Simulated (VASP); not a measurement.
# MgO2 (C2/m) in VASP: further runs

MgO2 is run at these levels: r2SCAN; tasks: single point.

All numbers are computed with VASP 6.6.1; they aren't measurements. Logs are shortened: lines on timing, memory, paths and dates and some standing lists are left out, and cuts for length are marked.

**1. The cell of the first run**

Symmetry: C2/m, No. 12, monoclinic system. Conventional cell: a = 5.559 Å, b = 3.210 Å, c = 10.523 Å, α = 90.00°, β = 95.05°, γ = 90.00°. Within 2.8 Å of Mg (site symmetry m) lie 7 O at 2.11 to 2.66 Å. Mg (site symmetry 2/m) has 6 O at 2.11 Å within 2.8 Å. Within 2.0 Å of O (site symmetry m) lie 1 O at 1.49 Å. Within 2.0 Å of O (site symmetry m) lie 1 O at 1.49 Å. Within 2.3 Å of O (site symmetry m) lie 1 O at 1.76 Å and 3 Mg at 2.11 Å.

**2. Single point, r2SCAN (the part above a cut slid along it)**

POSCAR reads:

```
MgO2
1.0
   -1.6047610160     -2.7795276138      0.0000000000
    1.6047610160     -2.7795276138      0.0000000000
    0.0000000000     -0.9266945064     10.4819366247
Mg O
3 6
Direct
   -0.1389111100     -0.1389111100      0.8333000000
    0.3055555567      0.3055555567      0.1666333333
    0.5833222233      0.5833222233      0.4999666667
    0.9563102638      0.9563102638      0.2620860000
    0.2340769305      0.2340769305      0.5954193333
    0.5118435971      0.5118435971      0.9287526667
    0.9325675162      0.9325675162      0.4045140000
    0.2103341829      0.2103341829      0.7378473333
    0.6548008495      0.6548008495      0.0711806667
```

INCAR.step1 reads:

```
SYSTEM = MgO2
  PREC = Accurate
  ENCUT = 660
  ISMEAR = 0
  SIGMA = 0.05
  LREAL = .FALSE.
  LASPH = .TRUE.
  NELM = 120
  NBANDS = 31
  GGA = PE
  ALGO = Normal
  EDIFF = 1E-5
  LWAVE = .TRUE.
  LCHARG = .FALSE.
  GGA_COMPAT = .FALSE.
```

INCAR.step2 reads:

```
SYSTEM = MgO2
  PREC = Accurate
  ENCUT = 660
  EDIFF = 1E-6
  ISMEAR = 0
  SIGMA = 0.05
  LREAL = .FALSE.
  LASPH = .TRUE.
  NELM = 120
  ALGO = Normal
  ISIF = 2
  LWAVE = .FALSE.
  LCHARG = .TRUE.
  METAGGA = R2SCAN
  LMIXTAU = .TRUE.
  LELF = .TRUE.
  LVHAR = .TRUE.
  NBANDS = 31
  ISTART = 1
  GGA_COMPAT = .FALSE.
```

KPOINTS reads:

```
regular mesh
0
G
  8 8 2
  0 0 0
```

Potentials or basis: VASP PAW PBE potentials, release 64 (Mg, O).

The run is started by

```
$ cat potpaw_PBE.64/Mg/POTCAR potpaw_PBE.64/O/POTCAR > POTCAR
$ cp INCAR.step1 INCAR
$ mpirun -np 1 vasp_std > vasp.out
$ cp INCAR.step2 INCAR
$ mpirun -np 1 vasp_std > vasp.out
```

OUTCAR:

```text
SYSTEM = MgO2
   PREC = Accurate
   ENCUT = 660
   EDIFF = 1E-6
   ISMEAR = 0
   LREAL = .FALSE.
   LASPH = .TRUE.
   NELM = 120
   ISIF = 2
   METAGGA = R2SCAN
   ISTART = 1

 ion  position               nearest neighbor table
   1  0.861  0.861  0.833-   6 2.11   6 2.11   8 2.11   8 2.11   6 2.11   8 2.11   9 2.66
   2  0.306  0.306  0.167-   9 2.11   9 2.11   9 2.11   4 2.11   4 2.11   4 2.11   6 2.66
   3  0.583  0.583  0.500-   5 2.11   5 2.11   5 2.11   7 2.11   7 2.11   7 2.11
   4  0.956  0.956  0.262-   7 1.49   2 2.11   2 2.11   2 2.11
   5  0.234  0.234  0.595-   8 1.49   3 2.11   3 2.11   3 2.11
   6  0.512  0.512  0.929-   9 1.76   1 2.11   1 2.11   1 2.11   2 2.66
   7  0.933  0.933  0.405-   4 1.49   3 2.11   3 2.11   3 2.11
   8  0.210  0.210  0.738-   5 1.49   1 2.11   1 2.11   1 2.11
   9  0.655  0.655  0.071-   6 1.76   2 2.11   2 2.11   2 2.11   1 2.66

  LATTYP: Found a base centered monoclinic cell.
 ALAT       =     5.5590552276
 B/A-ratio  =     0.5773502692
 C/A-ratio  =     1.8929153236
 COS(beta)  =    -0.0880652177

  Lattice vectors:

 A1 = (   1.6047610160,   2.7795276138,   0.0000000000)
 A2 = (  -1.6047610160,   2.7795276138,   0.0000000000)
 A3 = (   0.0000000000,  -0.9266945064,  10.4819366247)

Analysis of symmetry for initial positions (statically):
=====================================================================
 Subroutine PRICEL returns:
 Original cell was already a primitive cell.

 Routine SETGRP: Setting up the symmetry group for a
 base centered monoclinic supercell.

 Subroutine GETGRP returns: Found  4 space group operations
 (whereof  2 operations were pure point group operations)
 out of a pool of  4 trial point group operations.

The static configuration has the point symmetry C_1h.
 The point group associated with its full space group is C_2h.

Analysis of symmetry for dynamics (positions and initial velocities):
=====================================================================
 Subroutine PRICEL returns:
 Original cell was already a primitive cell.

 Routine SETGRP: Setting up the symmetry group for a
 base centered monoclinic supercell.

 Subroutine GETGRP returns: Found  4 space group operations
 (whereof  2 operations were pure point group operations)
 out of a pool of  4 trial point group operations.

The dynamic configuration has the point symmetry C_1h.
 The point group associated with its full space group is C_2h.

 Subroutine INISYM returns: Found  4 space group operations
 (whereof  2 operations are pure point group operations),
 and found     1 'primitive' translations

----------------------------------------------------------------------------------------

                                     Primitive cell

  volume of cell :      93.5089

  direct lattice vectors                    reciprocal lattice vectors
    -1.604761016 -2.779527614  0.000000000    -0.311572873 -0.179886682 -0.015903550
     1.604761016 -2.779527614  0.000000000     0.311572873 -0.179886682 -0.015903550
     0.000000000 -0.926694506 10.481936625     0.000000000  0.000000000  0.095402218

  length of vectors
     3.209522032  3.209522032 10.522820825     0.360124696  0.360124696  0.095402218

  position of ions in fractional coordinates (direct lattice)
     0.861088890  0.861088890  0.833300000
     0.305555557  0.305555557  0.166633333
     0.583322223  0.583322223  0.499966667
     0.956310264  0.956310264  0.262086000
     0.234076931  0.234076931  0.595419333
     0.511843597  0.511843597  0.928752667
     0.932567516  0.932567516  0.404514000
     0.210334183  0.210334183  0.737847333
     0.654800849  0.654800849  0.071180667

  ion indices of the primitive-cell ions
   primitive index   ion index
                 1           1
                 2           2
                 3           3
                 4           4
                 5           5
                 6           6
                 7           7
                 8           8
                 9           9

----------------------------------------------------------------------------------------

 KPOINTS: regular mesh

Automatic generation of k-mesh.
 Grid dimensions read from file:
 generate k-points for:    8    8    2

 Generating k-lattice:

  Cartesian coordinates                     Fractional coordinates (reciprocal lattice)
    -0.038946609 -0.022485835 -0.001987944     0.125000000  0.000000000  0.000000000
     0.038946609 -0.022485835 -0.001987944     0.000000000  0.125000000  0.000000000
     0.000000000  0.000000000  0.047701109     0.000000000  0.000000000  0.500000000

  Length of vectors
     0.045015587  0.045015587  0.047701109

  Shift w.r.t. Gamma in fractional coordinates (k-lattice)
     0.000000000  0.000000000  0.000000000

 Subroutine IBZKPT returns following result:
 ===========================================

 Found     42 irreducible k-points:

 Following reciprocal coordinates:
            Coordinates               Weight
  0.000000  0.000000  0.000000      1.000000
  0.125000  0.000000 -0.000000      4.000000
  0.250000  0.000000 -0.000000      4.000000
  0.375000 -0.000000  0.000000      4.000000
  0.500000  0.000000 -0.000000      2.000000
  0.125000  0.125000 -0.000000      2.000000
[... 16 lines left out ...]
  0.125000  0.000000  0.500000      4.000000
  0.250000  0.000000  0.500000      4.000000
 [... further k-points ...]
   k-points           NKPTS =     42   k-points in BZ     NKDIM =     42   number of bands    NBANDS=     31
   number of dos      NEDOS =    301   number of ions     NIONS =      9
   total plane-waves  NPLWV =  70560
   dimension x,y,z NGX =    28 NGY =   28 NGZ =   90
   dimension x,y,z NGXF=    56 NGYF=   56 NGZF=  180
   ions per type =               3   6
   NGX,Y,Z   is equivalent  to a cutoff of  14.50, 14.50, 14.22 a.u.
   NGXF,Y,Z  is equivalent  to a cutoff of  29.01, 29.01, 28.44 a.u.
 SYSTEM =  MgO2
   PREC   = accura    normal or accurate (medium, high low for compatibility)
   ISTART =      1    job   : 0-new  1-cont  2-samecut
   ICHARG =      0    charge: 1-file 2-atom 10-const
   ISPIN  =      1    spin polarized calculation?
   LNONCOLLINEAR =      F non collinear calculations
   LSORBIT =      F    spin-orbit coupling
   LASPH  =      T    aspherical Exc in radial PAW
   ENCUT  =  660.0 eV  48.51 Ry    6.96 a.u.   6.72  6.72 22.04*2*pi/ulx,y,z
   NELM   =    120;   NELMIN=  2; NELMDL=  0     # of ELM steps
   EDIFF  = 0.1E-05   stopping-criterion for ELM
   LREAL  =      F    real-space projection
   EDIFFG = 0.1E-04   stopping-criterion for IOM
   NSW    =      0    number of steps for IOM
   IBRION =     -1    ionic relax: 0-MD 1-quasi-New 2-CG
   NFREE  =      0    steps in history (QN), initial steepest desc. (CG)
   ISIF   =      2    stress and relaxation
   ISYM   =      2    0-nonsym 1-usesym 2-fastsym
   POTIM  = 0.5000    time-step for ionic-motion
   TEBEG  =    0.0;   TEEND  =   0.0 temperature during run
   PSTRESS=    0.0 pullay stress
   NELECT =      42.0000    total number of electrons
   NUPDOWN=      -1.0000    fix difference up-down
   EMIN   =  10.00;   EMAX   =-10.00  energy-range for DOS
   EFERMI =   0.00;   METHOD = LEGACY
   ISMEAR =     0;   SIGMA  =   0.05  broadening in eV -4-tet -1-fermi 0-gaus
   EFERMI_NEDOS =   21; number of points for ismear=-14 and -15
   IALGO  =     38    algorithm
   IMIX   =      4    mixing-type and parameters
     AMIX     =   0.40;   BMIX     =  1.00
     AMIX_MAG =   1.60;   BMIX_MAG =  1.00
  volume/ion in A,a.u.               =      10.39        70.11
  Fermi-wavevector in a.u.,A,eV,Ry     =   1.253739  2.369222 21.386457  1.571860
  Thomas-Fermi vector in A             =   2.387577
   LORBIT       =      0    0 simple, 1 ext, 2 COOP (PROOUT), +10 PAW based schemes
   METAGGA = R2SCAN    functional components
   LHFCALC =     F    Hartree Fock is set to
   AEXX    =    0.0000 exact exchange contribution
   IVDW    =     0    specifies the selected vdW correction
   LEPSILON=     F    determine dielectric tensor
   LRPA    =     F    only Hartree local field effects (RPA)
 non-spin polarized calculation
 Gauss-broadening in eV      SIGMA  =   0.05
  energy-cutoff  :      660.00
  volume of cell :       93.51
 maximum number of plane-waves:      3622
   NGX = 13   NGY = 13   NGZ = 43

 number of electron      42.0000003 magnetization

 Free energy of the ion-electron system (eV)
  ---------------------------------------------------
  ext. energy  EPLUGINS =         0.00000000
  ---------------------------------------------------
  free energy    TOTEN  =       -63.82793606 eV

  energy without entropy =      -63.82793606  energy(sigma->0) =      -63.82793606

 E-fermi :   2.1289     XC(G=0): -10.7939

 val. band max:        1.8885729446   @ k =   0.0000   0.0000   0.5000
 cond. band min:       3.4869064678   @ k =   0.0000   0.0000   0.5000
 fundamental gap:      1.5983335232
 Fermi energy:         2.1289206065

 k-point     1 :       0.0000    0.0000    0.0000
  band No.  band energies     occupation
      1     -20.1799      2.00000
      2     -19.9218      2.00000
      3     -17.8633      2.00000
      4     -14.8517      2.00000
      5     -14.5946      2.00000
      6     -13.5763      2.00000
[... 23 lines left out ...]
     30      14.5375      0.00000
     31      17.2115      0.00000

 k-point     2 :       0.1250    0.0000   -0.0000
  band No.  band energies     occupation
      1     -20.1251      2.00000
      2     -19.8865      2.00000
      3     -17.7977      2.00000
      4     -14.8008      2.00000
      5     -14.5290      2.00000
      6     -13.5915      2.00000
[... 23 lines left out ...]
     30      14.8486      0.00000
     31      15.8231      0.00000

 k-point     3 :       0.2500    0.0000   -0.0000
  band No.  band energies     occupation
      1     -19.9874      2.00000
      2     -19.8028      2.00000
      3     -17.6334      2.00000
      4     -14.6744      2.00000
      5     -14.3570      2.00000
      6     -13.6413      2.00000
[... 23 lines left out ...]
     30      14.2338      0.00000
     31      14.4243      0.00000

 k-point     4 :       0.3750   -0.0000    0.0000
  band No.  band energies     occupation
      1     -19.8367      2.00000
      2     -19.7260      2.00000
      3     -17.4594      2.00000
      4     -14.5452      2.00000
      5     -14.1395      2.00000
      6     -13.7342      2.00000
[... 23 lines left out ...]
     30      14.2277      0.00000
     31      14.8166      0.00000

 k-point     5 :       0.5000    0.0000   -0.0000
  band No.  band energies     occupation
      1     -19.7631      2.00000
      2     -19.7036      2.00000
      3     -17.3841      2.00000
      4     -14.4918      2.00000
      5     -13.9892      2.00000
      6     -13.8312      2.00000
[... 23 lines left out ...]
     30      14.5325      0.00000
     31      15.0414      0.00000
[... 542 lines left out ...]
     30      14.6400      0.00000
     31      14.7836      0.00000

 k-point    22 :       0.0000    0.0000    0.5000
  band No.  band energies     occupation
      1     -20.1723      2.00000
      2     -19.9328      2.00000
      3     -17.8494      2.00000
      4     -15.1071      2.00000
      5     -14.1099      2.00000
      6     -13.8235      2.00000
[... 23 lines left out ...]
     30      13.8270      0.00000
     31      17.2641      0.00000

 k-point    23 :       0.1250    0.0000    0.5000
  band No.  band energies     occupation
      1     -20.1186      2.00000
      2     -19.8957      2.00000
      3     -17.7866      2.00000
      4     -15.0245      2.00000
      5     -14.1000      2.00000
      6     -13.8112      2.00000
[... 23 lines left out ...]
     30      14.1849      0.00000
     31      15.8904      0.00000

 k-point    24 :       0.2500    0.0000    0.5000
  band No.  band energies     occupation
      1     -19.9835      2.00000
      2     -19.8079      2.00000
      3     -17.6280      2.00000
      4     -14.8141      2.00000
      5     -14.0757      2.00000
      6     -13.7902      2.00000
[... 23 lines left out ...]
     30      14.3902      0.00000
     31      14.5026      0.00000

 [... further k-points ...]
[... 5 lines left out ...]
  --------------------------------------------------------------------------------------
  -------------------------------------------------------------------------------------
  Total       -0.9422523     -5.8034807     -7.9743564      0.0000000      4.3660653      0.0000000
  in kB      -16.1445121    -99.4365946   -136.6322873      0.0000000     74.8079794      0.0000000
  external PRESSURE =     -84.0711313 kB  Pullay stress =       0.0000000 kB

 VOLUME and BASIS-vectors are now :
 -----------------------------------------------------------------------------
  energy-cutoff  :      660.00
  volume of cell :       93.51
      direct lattice vectors                 reciprocal lattice vectors
    -1.604761016 -2.779527614  0.000000000    -0.311572873 -0.179886682 -0.015903550
     1.604761016 -2.779527614  0.000000000     0.311572873 -0.179886682 -0.015903550
     0.000000000 -0.926694506 10.481936625     0.000000000  0.000000000  0.095402218

 POSITION                                       TOTAL-FORCE (eV/Angst)
 -----------------------------------------------------------------------------------
      0.00000     -5.55906      8.73460         0.000000      0.082506      0.667413
      0.00000     -1.85302      1.74664         0.000000     -0.082506     -0.667413
      0.00000     -3.70604      5.24062         0.000000      0.000000      0.000000
      0.00000     -5.55906      2.74717         0.000000      0.088101      0.078815
      0.00000     -1.85302      6.24115         0.000000     -0.110267      0.018145
      0.00000     -3.70604      9.73513         0.000000     -2.102140      1.586136
      0.00000     -5.55906      4.24009         0.000000      0.110267     -0.018145
      0.00000     -1.85302      7.73407         0.000000     -0.088101     -0.078815
      0.00000     -3.70604      0.74611         0.000000      2.102140     -1.586136
 -----------------------------------------------------------------------------------
    total drift:                                0.000000      0.000090     -0.000100

  FREE ENERGIE OF THE ION-ELECTRON SYSTEM (eV)
  ---------------------------------------------------
  free  energy   TOTEN  =       -63.8279360563 eV

  energy  without entropy=      -63.8279360563  energy(sigma->0) =      -63.82793606
```

It took 14 min on 1 thread of Oxide Virtual Turin-like, shared host; peak memory 0.33 GiB.

Results:

```
Free energy            : -63.8279 eV
Pressure               : -8.4 GPa
Largest force          : 2.633 eV/Å
Band gap on the k mesh : 1.60 eV
```

Forces on the atoms (eV/Å):
```
Mg   0.000  0.083  0.667
Mg   0.000 -0.083 -0.667
Mg   0.000  0.000  0.000
O    0.000  0.088  0.079
O    0.000 -0.110  0.018
O    0.000 -2.102  1.586
O    0.000  0.110 -0.018
O    0.000 -0.088 -0.079
O    0.000  2.102 -1.586
```

Stress tensor (GPa, compression positive):
```
 -1.61   0.00   0.00
  0.00  -9.94   7.48
  0.00   7.48 -13.66
```

Caveat: the cell differs from its parent crystal (the part above a cut slid along it); the stress differs along the axes, from -14 to -2 GPa; the PAW data sets were made with another functional, which shifts forces and pressure a little. A k mesh can miss the band edges.

**3. Single point, r2SCAN (the part above a cut slid along it)**

POSCAR reads:

```
MgO2
1.0
   -1.6047610160     -2.7795276138      0.0000000000
    1.6047610160     -2.7795276138      0.0000000000
    0.0000000000     -2.7795276138     10.4819366247
Mg O
3 6
Direct
   -0.4166500000     -0.4166500000      0.8333000000
    0.2500166667      0.2500166667      0.1666333333
    0.4166833333      0.4166833333      0.4999666667
    0.8689570000      0.8689570000      0.2620860000
    0.0356236667      0.0356236667      0.5954193333
    0.2022903333      0.2022903333      0.9287526667
    0.7977430000      0.7977430000      0.4045140000
   -0.0355903333     -0.0355903333      0.7378473333
    0.6310763333      0.6310763333      0.0711806667
```

INCAR.step1 reads:

```
SYSTEM = MgO2
PREC = Accurate ; ENCUT = 660
ISMEAR = 0 ; SIGMA = 0.05
LREAL = .FALSE. ; LASPH = .TRUE.
NELM = 120 ; NBANDS = 31
GGA = PE ; ALGO = Normal
EDIFF = 1E-5 ; LWAVE = .TRUE.
LCHARG = .FALSE. ; GGA_COMPAT = .FALSE.
```

INCAR.step2 reads:

```
SYSTEM = MgO2
PREC = Accurate ; ENCUT = 660
EDIFF = 1E-6 ; ISMEAR = 0
SIGMA = 0.05 ; LREAL = .FALSE.
LASPH = .TRUE. ; NELM = 120
ALGO = Normal ; ISIF = 2
LWAVE = .FALSE. ; LCHARG = .FALSE.
METAGGA = R2SCAN ; LMIXTAU = .TRUE.
NBANDS = 31 ; ISTART = 1
GGA_COMPAT = .FALSE.
```

KPOINTS reads:

```
Automatic mesh
0
G
  8 8 2
  0 0 0
```

Potentials or basis: VASP PAW PBE potentials, release 64 (Mg, O).

The run is started by

```
$ cat potpaw_PBE.64/Mg/POTCAR potpaw_PBE.64/O/POTCAR > POTCAR
$ cp INCAR.step1 INCAR
$ mpirun -np 1 vasp_std > vasp.out
$ cp INCAR.step2 INCAR
$ mpirun -np 1 vasp_std > vasp.out
```

It took 16 min on 1 thread of Oxide Virtual Turin-like, shared host; peak memory 0.33 GiB.

The run converged. Its results:

- Free energy: -61.9841 eV
- Pressure: -5.6 GPa
- Largest force: 1.149 eV/Å
- Band gap on the k mesh: zero (bands 21 and 22 overlap by 0.27 eV)

Forces in eV/Å, atoms in the order of the input:
```
Mg   0.000  0.099  1.145
Mg   0.000 -0.099 -1.145
Mg   0.000  0.000  0.000
O    0.000 -0.107  0.382
O    0.000  0.009  0.039
O    0.000 -0.475 -0.722
O    0.000 -0.009 -0.039
O    0.000  0.107 -0.382
O    0.000  0.475  0.722
```

Stress tensor (GPa, compression positive):
```
-4.69  0.00  0.00
 0.00 -3.97 -0.67
 0.00 -0.67 -8.21
```

Levels at points of the mesh, in eV from the Fermi level:
| k point | band 18 | band 19 | band 20 | band 21 | band 22 | band 23 | band 24 | band 25 |
| --- | --- | --- | --- | --- | --- | --- | --- | --- |
| (0.00, 0.00, 0.00) | -0.73 | -0.70 | -0.54 | -0.53 | 0.12 | 3.10 | 4.50 | 5.17 |
| (0.50, 0.00, 0.00) | -1.71 | -1.18 | -0.73 | 0.08 | 0.25 | 4.13 | 4.39 | 8.54 |
| (0.50, 0.50, 0.00) | -1.31 | -1.17 | -1.02 | -0.30 | -0.06 | 4.08 | 4.42 | 8.49 |
| (0.00, 0.00, 0.50) | -0.90 | -0.77 | -0.59 | -0.40 | 0.09 | 3.30 | 4.18 | 5.40 |
| (0.50, 0.00, 0.50) | -1.74 | -1.12 | -0.75 | 0.14 | 0.32 | 4.05 | 4.46 | 8.54 |
| (0.50, 0.50, 0.50) | -1.52 | -1.49 | -0.79 | -0.32 | -0.12 | 4.10 | 4.43 | 8.56 |

Caveat: the cell differs from its parent crystal (the part above a cut slid along it); the cell stands under tension; semilocal functionals underestimate gaps, and a narrow one can read as zero; the PAW data sets were made with another functional, which shifts forces and pressure a little.

[end of part 1 of 2]

The gap in the log of VASP goes by the Fermi energy; the results here count the filled bands.